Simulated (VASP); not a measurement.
# S (Pm-3m) in VASP: further runs

Runs on S. Level: LDA. Tasks: relaxation of cell and atoms, single point.

All numbers are computed with VASP 6.6.1; they aren't measurements. Logs are shortened: lines on timing, memory, paths and dates and some standing lists are left out, and cuts for length are marked.

### 1 The cell of the first run

Symmetry: Pm-3m, No. 221, cubic system. Conventional cell: a = 2.404 Å, b = 2.404 Å, c = 2.404 Å, α = 90.00°, β = 90.00°, γ = 90.00°. S (site symmetry m-3m) has 6 S at 2.40 Å within 3.2 Å.

This isn't the form of S at room conditions, which is orthorhombic, of S8 rings.

### 2 Relaxation of cell and atoms, LDA, target pressure 15 GPa, at which the enthalpy is minimised

INCAR

```
SYSTEM = S
ALGO = Normal
EDIFF = 1E-7
EDIFFG = -0.005
ENCUT = 500
GGA = CA
GGA_COMPAT = .False.
IBRION = 2
ISIF = 3
ISMEAR = -1
LASPH = .True.
LCHARG = .False.
LREAL = .False.
LWAVE = .False.
NELM = 120
NELMIN = 4
NSW = 60
PREC = Accurate
PSTRESS = 150.0
SIGMA = 0.05
```

KPOINTS

```
k-points
0
Gamma
  15 15 15
  0 0 0
```

POSCAR

```
S
1.0
    2.4038528395      0.0000000000      0.0000000000
    0.0000000000      2.4038528395      0.0000000000
    0.0000000000      0.0000000000      2.4038528395
S
1
Direct
    0.0000000000      0.0000000000      0.0000000000
```

Potentials or basis: VASP PAW LDA potentials, release 64 (S).

Command:

```sh
cat potpaw_LDA.64/S/POTCAR > POTCAR
mpirun -np 1 vasp_std > vasp.out
```

OUTCAR:

```text
SYSTEM = S
   EDIFF = 1E-7
   EDIFFG = -0.005
   ENCUT = 500
   GGA = CA
   IBRION = 2
   ISIF = 3
   ISMEAR = -1
   LASPH = .True.
   LREAL = .False.
   NELM = 120
   NELMIN = 4
   NSW = 60
   PREC = Accurate
   PSTRESS = 150.0

 ion  position               nearest neighbor table
   1  0.000  0.000  0.000-

  LATTYP: Found a simple cubic cell.
 ALAT       =     2.4038528395

  Lattice vectors:

 A1 = (   2.4038528395,   0.0000000000,   0.0000000000)
 A2 = (   0.0000000000,   2.4038528395,   0.0000000000)
 A3 = (   0.0000000000,   0.0000000000,   2.4038528395)

Analysis of symmetry for initial positions (statically):
=====================================================================
 Subroutine PRICEL returns:
 Original cell was already a primitive cell.

 Routine SETGRP: Setting up the symmetry group for a
 simple cubic supercell.

 Subroutine GETGRP returns: Found 48 space group operations
 (whereof 48 operations were pure point group operations)
 out of a pool of 48 trial point group operations.

The static configuration has the point symmetry O_h .

Analysis of symmetry for dynamics (positions and initial velocities):
=====================================================================
 Subroutine PRICEL returns:
 Original cell was already a primitive cell.

 Routine SETGRP: Setting up the symmetry group for a
 simple cubic supercell.

 Subroutine GETGRP returns: Found 48 space group operations
 (whereof 48 operations were pure point group operations)
 out of a pool of 48 trial point group operations.

The dynamic configuration has the point symmetry O_h .

 Subroutine INISYM returns: Found 48 space group operations
 (whereof 48 operations are pure point group operations),
 and found     1 'primitive' translations

----------------------------------------------------------------------------------------

                                     Primitive cell

  volume of cell :      13.8907

  direct lattice vectors                    reciprocal lattice vectors
     2.403852839  0.000000000  0.000000000     0.415998843  0.000000000  0.000000000
     0.000000000  2.403852839  0.000000000     0.000000000  0.415998843  0.000000000
     0.000000000  0.000000000  2.403852839     0.000000000  0.000000000  0.415998843

  length of vectors
     2.403852839  2.403852839  2.403852839     0.415998843  0.415998843  0.415998843

  position of ions in fractional coordinates (direct lattice)
     0.000000000  0.000000000  0.000000000

  ion indices of the primitive-cell ions
   primitive index   ion index
                 1           1

----------------------------------------------------------------------------------------

 KPOINTS: k-points

Automatic generation of k-mesh.
 Grid dimensions read from file:
 generate k-points for:   15   15   15

 Generating k-lattice:

  Cartesian coordinates                     Fractional coordinates (reciprocal lattice)
     0.027733256  0.000000000  0.000000000     0.066666667  0.000000000  0.000000000
     0.000000000  0.027733256  0.000000000     0.000000000  0.066666667  0.000000000
     0.000000000  0.000000000  0.027733256     0.000000000  0.000000000  0.066666667

  Length of vectors
     0.027733256  0.027733256  0.027733256

  Shift w.r.t. Gamma in fractional coordinates (k-lattice)
     0.000000000  0.000000000  0.000000000

 Subroutine IBZKPT returns following result:
 ===========================================

 Found    120 irreducible k-points:

 Following reciprocal coordinates:
            Coordinates               Weight
  0.000000  0.000000  0.000000      1.000000
  0.066667  0.000000  0.000000      6.000000
  0.133333  0.000000  0.000000      6.000000
  0.200000  0.000000  0.000000      6.000000
  0.266667  0.000000  0.000000      6.000000
  0.333333  0.000000  0.000000      6.000000
[... 16 lines left out ...]
  0.266667  0.200000  0.000000     24.000000
  0.333333  0.200000  0.000000     24.000000
 [... further k-points ...]
   k-points           NKPTS =    120   k-points in BZ     NKDIM =    120   number of bands    NBANDS=      7
   number of dos      NEDOS =    301   number of ions     NIONS =      1
   total plane-waves  NPLWV =   5832
   dimension x,y,z NGX =    18 NGY =   18 NGZ =   18
   dimension x,y,z NGXF=    36 NGYF=   36 NGZF=   36
   ions per type =               1
   NGX,Y,Z   is equivalent  to a cutoff of  12.45, 12.45, 12.45 a.u.
   NGXF,Y,Z  is equivalent  to a cutoff of  24.90, 24.90, 24.90 a.u.
 SYSTEM =  S
   PREC   = accura    normal or accurate (medium, high low for compatibility)
   ISTART =      0    job   : 0-new  1-cont  2-samecut
   ICHARG =      2    charge: 1-file 2-atom 10-const
   ISPIN  =      1    spin polarized calculation?
   LNONCOLLINEAR =      F non collinear calculations
   LSORBIT =      F    spin-orbit coupling
   LASPH  =      T    aspherical Exc in radial PAW
   ENCUT  =  500.0 eV  36.75 Ry    6.06 a.u.   4.38  4.38  4.38*2*pi/ulx,y,z
   NELM   =    120;   NELMIN=  4; NELMDL= -5     # of ELM steps
   EDIFF  = 0.1E-06   stopping-criterion for ELM
   LREAL  =      F    real-space projection
   EDIFFG = -.5E-02   stopping-criterion for IOM
   NSW    =     60    number of steps for IOM
   IBRION =      2    ionic relax: 0-MD 1-quasi-New 2-CG
   NFREE  =      1    steps in history (QN), initial steepest desc. (CG)
   ISIF   =      3    stress and relaxation
   ISYM   =      2    0-nonsym 1-usesym 2-fastsym
   POTIM  = 0.5000    time-step for ionic-motion
   TEBEG  =    0.0;   TEEND  =   0.0 temperature during run
   PSTRESS=  150.0 pullay stress
   NELECT =       6.0000    total number of electrons
   NUPDOWN=      -1.0000    fix difference up-down
   EMIN   =  10.00;   EMAX   =-10.00  energy-range for DOS
   EFERMI =   0.00;   METHOD = LEGACY
   ISMEAR =    -1;   SIGMA  =   0.05  broadening in eV -4-tet -1-fermi 0-gaus
   EFERMI_NEDOS =   21; number of points for ismear=-14 and -15
   IALGO  =     38    algorithm
   IMIX   =      4    mixing-type and parameters
     AMIX     =   0.40;   BMIX     =  1.00
     AMIX_MAG =   1.60;   BMIX_MAG =  1.00
  volume/ion in A,a.u.               =      13.89        93.74
  Fermi-wavevector in a.u.,A,eV,Ry     =   1.237516  2.338566 20.836574  1.531445
  Thomas-Fermi vector in A             =   2.372080
   LORBIT       =      0    0 simple, 1 ext, 2 COOP (PROOUT), +10 PAW based schemes
   GGA     = CA    functional components
   LHFCALC =     F    Hartree Fock is set to
   AEXX    =    0.0000 exact exchange contribution
   IVDW    =     0    specifies the selected vdW correction
   LEPSILON=     F    determine dielectric tensor
   LRPA    =     F    only Hartree local field effects (RPA)
 conjugate gradient relaxation of ions
 non-spin polarized calculation
  energy-cutoff  :      500.00
  volume of cell :       13.89
 maximum number of plane-waves:       365
 NGX is ok and might be reduce to    18

--------------------------------------- Ionic step        1  -------------------------------------------

 number of electron       6.0000000 magnetization

 Free energy of the ion-electron system (eV)
  ---------------------------------------------------
  ext. energy  EPLUGINS =         0.00000000
  ---------------------------------------------------
  free energy    TOTEN  =        -4.19589199 eV

  energy without entropy =       -4.19384620  energy(sigma->0) =       -4.19486909

 E-fermi :  10.4322     XC(G=0): -11.7766

 val. band max:       10.4156970482   @ k =   0.1333   0.1333   0.1333
 cond. band min:      10.4461658075   @ k =   0.3333   0.1333   0.1333
 fundamental gap:      0.0304687593
 Fermi energy:        10.4321726905

 k-point     1 :       0.0000    0.0000    0.0000
  band No.  band energies     occupation
      1      -9.0923      2.00000
      2      12.1690      0.00000
      3      12.1690      0.00000
      4      12.1690      0.00000
      5      16.8025      0.00000
      6      16.8025      0.00000
      7      22.0536      0.00000

 k-point     2 :       0.0667    0.0000    0.0000
  band No.  band energies     occupation
      1      -8.9945      2.00000
      2      11.0055      0.00002
      3      12.2388      0.00000
      4      12.2388      0.00000
      5      16.8826      0.00000
      6      17.8531      0.00000
      7      22.3941      0.00000
[... 285 lines left out ...]
  FREE ENERGIE OF THE ION-ELECTRON SYSTEM (eV)
  ---------------------------------------------------
  free  energy   TOTEN  =        -4.2843086750 eV

  energy  without entropy=       -4.2819269393  energy(sigma->0) =       -4.28311781

  enthalpy is  TOTEN    =        -2.8941614067 eV   P V=        1.3901472683

--------------------------------------- Ionic step        3  -------------------------------------------

 number of electron       5.9999997 magnetization

 Free energy of the ion-electron system (eV)
  ---------------------------------------------------
  ext. energy  EPLUGINS =         0.00000000
  ---------------------------------------------------
  free energy    TOTEN  =        -4.24549636 eV

  energy without entropy =       -4.24329733  energy(sigma->0) =       -4.24439684

 E-fermi :   9.8516     XC(G=0): -11.6298

 val. band max:        9.8190933671   @ k =   0.1333   0.1333   0.1333
 cond. band min:       9.9103199905   @ k =   0.3333   0.3333   0.2000
 fundamental gap:      0.0912266234
 Fermi energy:         9.8515944803

 k-point     1 :       0.0000    0.0000    0.0000
  band No.  band energies     occupation
      1      -9.2428      2.00000
      2      11.5443      0.00000
      3      11.5443      0.00000
      4      11.5443      0.00000
      5      16.3906      0.00000
      6      16.3906      0.00000
      7      21.2099      0.00000

 k-point     2 :       0.0667    0.0000    0.0000
  band No.  band energies     occupation
      1      -9.1480      2.00000
      2      10.4502      0.00001
      3      11.6114      0.00000
      4      11.6114      0.00000
      5      16.4687      0.00000
      6      17.3717      0.00000
      7      21.5463      0.00000
[... 242 lines left out ...]
 POSITION                                       TOTAL-FORCE (eV/Angst)
 -----------------------------------------------------------------------------------
      0.00000      0.00000      0.00000        -0.000000      0.000000      0.000000
 -----------------------------------------------------------------------------------
    total drift:                               -0.000000      0.000000      0.000000

  FREE ENERGIE OF THE ION-ELECTRON SYSTEM (eV)
  ---------------------------------------------------
  free  energy   TOTEN  =        -4.2454963571 eV

  energy  without entropy=       -4.2432973326  energy(sigma->0) =       -4.24439684

  enthalpy is  TOTEN    =        -2.9027578887 eV   P V=        1.3427384684

 reached required accuracy - stopping structural energy minimisation
```

Run time: 12 s. Hardware: 1 thread of Intel Xeon (Emerald Rapids), shared host; peak memory 0.11 GiB.

What came out:

```
Free energy                                                : -4.2455 eV
Relaxed volume                                             : 14.34 Å³/atom
Relaxed cell                                               : a = 2.430 Å, b = 2.430 Å, c = 2.430 Å, α = 90.00°, β = 90.00°, γ = 90.00°
Space group after relaxing (to 0.1 Å)                      : Pm-3m (No. 221)
Energy change on relaxing (the run minimises the enthalpy) : -49.6 meV/atom
Ionic steps                                                : 3
Pressure after relaxing                                    : 15.0 GPa
Band gap on the k mesh                                     : zero (bands 3 and 4 overlap by 8.15 eV)
```

The path:
```csv
step,energy change (eV),largest force (eV/Å),pressure (GPa),volume (Å³)
1,0.0000,0.0000,20.37,13.89
2,-0.0884,0.0000,9.73,14.85
3,-0.0496,0.0000,14.97,14.34
```

Final structure:
```cif
data_structure
_symmetry_space_group_name_H-M 'P 1'
_symmetry_Int_Tables_number 1
_cell_length_a 2.4296
_cell_length_b 2.4296
_cell_length_c 2.4296
_cell_angle_alpha 90.000
_cell_angle_beta 90.000
_cell_angle_gamma 90.000
_cell_volume 14.34
loop_
_atom_site_label
_atom_site_type_symbol
_atom_site_fract_x
_atom_site_fract_y
_atom_site_fract_z
_atom_site_occupancy
S1 S 0.00000 0.00000 0.00000 1
```

Caveat: the cell is relaxed towards a set pressure, so the run minimises the enthalpy, not the energy.

(Part 1 of 2 ends here.)

The gap in the log of VASP goes by the Fermi energy; the results here count the filled bands.